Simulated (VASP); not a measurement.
The system is Sn.

```
Sn
1.0
     0.00000    3.23334    3.23334
     3.23334    0.00000    3.23334
     3.23334    3.23334    0.00000
Sn
2
Direct
  0.00000 0.00000 0.00000
  0.25000 0.25000 0.25000
```

This isn't the form of Sn at room conditions, which is tetragonal (white tin).

```yaml
Program: VASP 6.6.1
Task: relaxation of cell and atoms
Functional: PBE
Dispersion: D3(BJ)
Potentials_or_basis: VASP PAW PBE potentials, release 64 (Sn_d)
Cutoff: 500 eV
k_mesh: 7 × 7 × 7
Occupations: gaussian, width 0.1 eV
Spin: no spin polarisation
```

At the start: pressure 2.1 GPa; volume 33.80 Å³/atom.

**Question.** Where does the relaxation end?

**Answer.** Over 3 steps the energy falls by 10.6 meV/atom and the volume is 35.47 Å³/atom (+4.9 %); space group Fd-3m (No. 227, to 0.1 Å) before and after.

The path:
| step | energy change (eV) | largest force (eV/Å) | pressure (GPa) | volume (Å³) |
| --- | --- | --- | --- | --- |
| 1 | 0.0000 | 0.0000 | 2.14 | 67.61 |
| 2 | -0.0189 | 0.0000 | -0.60 | 72.13 |
| 3 | -0.0212 | 0.0000 | -0.01 | 70.94 |

Final structure:
```cif
data_structure
_symmetry_space_group_name_H-M 'P 1'
_symmetry_Int_Tables_number 1
_cell_length_a 4.6467
_cell_length_b 4.6467
_cell_length_c 4.6467
_cell_angle_alpha 60.000
_cell_angle_beta 60.000
_cell_angle_gamma 60.000
_cell_volume 70.94
loop_
_atom_site_label
_atom_site_type_symbol
_atom_site_fract_x
_atom_site_fract_y
_atom_site_fract_z
_atom_site_occupancy
Sn1 Sn 0.00000 0.00000 0.00000 1
Sn2 Sn 0.25000 0.25000 0.25000 1
```

The PBE+D3(BJ) cell relaxation behind this (2 atoms in its input) took 1.9 min (wall time) on one MPI rank of Intel Xeon (Emerald Rapids). The command was `mpirun -np 1 vasp_std > vasp.out`. The host was shared with other jobs, which can slow a run.
